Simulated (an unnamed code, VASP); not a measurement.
## MgTl2GaC6N6 in VASP and in the unnamed code

File INCAR:

```
PREC     = Accurate       # precision mode
ENCUT    = 840            # plane-wave cutoff, eV
EDIFF    = 1E-6           # SCF threshold, eV
ISMEAR   = 0              # smearing method
SIGMA    = 0.1            # smearing width, eV
LREAL    = Auto         
LASPH    = True           # aspherical terms in the spheres
NELM     = 120            # most SCF steps
ALGO     = Normal         # electronic algorithm
ISIF     = 2              # what is computed and relaxed
LWAVE    = False          # write WAVECAR
LCHARG   = False          # write CHGCAR
GGA      = PE             # functional
NBANDS   = 66             # bands
GGA_COMPAT= False
```

KPOINTS

```
Automatic mesh
0
Gamma
  4 4 4
```

POSCAR

```
MgTl2GaC6N6
1.0
    0.0000000000      5.1350000000      5.1350000000
    5.1350000000      0.0000000000      5.1350000000
    5.1350000000      5.1350000000      0.0000000000
Mg Tl Ga C N
1 2 1 6 6
Direct
    0.0000000000      0.0000000000      0.0000000000
    0.2500000000      0.2500000000      0.2500000000
    0.7500000000      0.7500000000      0.7500000000
    0.5000000000      0.5000000000      0.5000000000
    0.8072054500      0.1927945500      0.1927945500
    0.1927945500      0.8072054500      0.1927945500
    0.1927945500      0.1927945500      0.8072054500
    0.1927945500      0.8072054500      0.8072054500
    0.8072054500      0.1927945500      0.8072054500
    0.8072054500      0.8072054500      0.1927945500
    0.6932814000      0.3067186000      0.3067186000
    0.3067186000      0.6932814000      0.3067186000
    0.3067186000      0.3067186000      0.6932814000
    0.3067186000      0.6932814000      0.6932814000
    0.6932814000      0.3067186000      0.6932814000
    0.6932814000      0.6932814000      0.3067186000
```

Input for the unnamed code:

```yaml
crystal:
  lattice:
    - [0.0, 5.135, 5.135]
    - [5.135, 0.0, 5.135]
    - [5.135, 5.135, 0.0]
  atoms:
    - { symbol: Mg, position: [0.0, 0.0, 0.0] }
    - { symbol: Tl, position: [0.25, 0.25, 0.25] }
    - { symbol: Tl, position: [0.75, 0.75, 0.75] }
    - { symbol: Ga, position: [0.5, 0.5, 0.5] }
    - { symbol: C, position: [0.80720545, 0.19279455, 0.19279455] }
    - { symbol: C, position: [0.19279455, 0.80720545, 0.19279455] }
    - { symbol: C, position: [0.19279455, 0.19279455, 0.80720545] }
    - { symbol: C, position: [0.19279455, 0.80720545, 0.80720545] }
    - { symbol: C, position: [0.80720545, 0.19279455, 0.80720545] }
    - { symbol: C, position: [0.80720545, 0.80720545, 0.19279455] }
    - { symbol: "N", position: [0.6932814, 0.3067186, 0.3067186] }
    - { symbol: "N", position: [0.3067186, 0.6932814, 0.3067186] }
    - { symbol: "N", position: [0.3067186, 0.3067186, 0.6932814] }
    - { symbol: "N", position: [0.3067186, 0.6932814, 0.6932814] }
    - { symbol: "N", position: [0.6932814, 0.3067186, 0.6932814] }
    - { symbol: "N", position: [0.6932814, 0.6932814, 0.3067186] }
basis:
  ecutwfc: 420
kpoints:
  mp_grid: { grid: [4, 4, 4] }
hamiltonian:
  xc: pbe
scf:
  occupations: { method: gaussian, width: 0.1 }
  lower_state_search: "off"
output:
  forces: true
  stress: true
  eigenvalues: true
```

Alike in both runs: task single point; functional PBE; k mesh 4 × 4 × 4; occupations gaussian, width 0.1 eV; no spin polarisation.

```csv
,VASP,unnamed code
version,VASP 6.6.1,unnamed code
potentials or method,"VASP PAW PBE potentials, release 64 (Mg_sv, Tl_d, Ga_d, C, N)","scalar-relativistic, plane waves, PAW"
plane-wave cutoff (eV),840,420
valence electrons in the cell,103,103
```

VASP gave:

| Property | Result |
| --- | --- |
| gap on the k mesh at the Fermi level (eV) | none |
| pressure (GPa) | 10.5 |
| rms of the force components (eV/Å) | 0.623 |

**Question.** What did the unnamed code give for the same quantities?

**Answer.** gap on the k mesh at the Fermi level (eV): none; pressure (GPa): 10.0; rms of the force components (eV/Å): 0.722.

Atom by atom the forces differ by 0.180 eV/Å (rms over components). A gap of «none» marks a metal or a gap that the smearing closes.

Neither program's run includes spin-orbit coupling. Noted on VASP's run: the standard files for N, O and F lose accuracy on very short bonds.

Cost of the runs:

|  | VASP | unnamed code |
| --- | --- | --- |
| wall time | not given | 19 s |
| run on | 1 core | 1 thread |
| processor | AMD EPYC 7R13 (Zen 3) | Intel Xeon at 2.5 GHz (Skylake/Cascade Lake) |
| launch command | `mpirun -np 1 vasp_std > vasp.out` | `dft run input.yaml --threads 1 --pin off --max-ram 2560MiB --backend cpu --events-out ev --progress --plain --runs-dir out` |

Each time is that of a single run on a host shared with other jobs, which can slow it. A time includes anything else that the run computed. The unnamed code was a development build. These times show the scale of the cost.
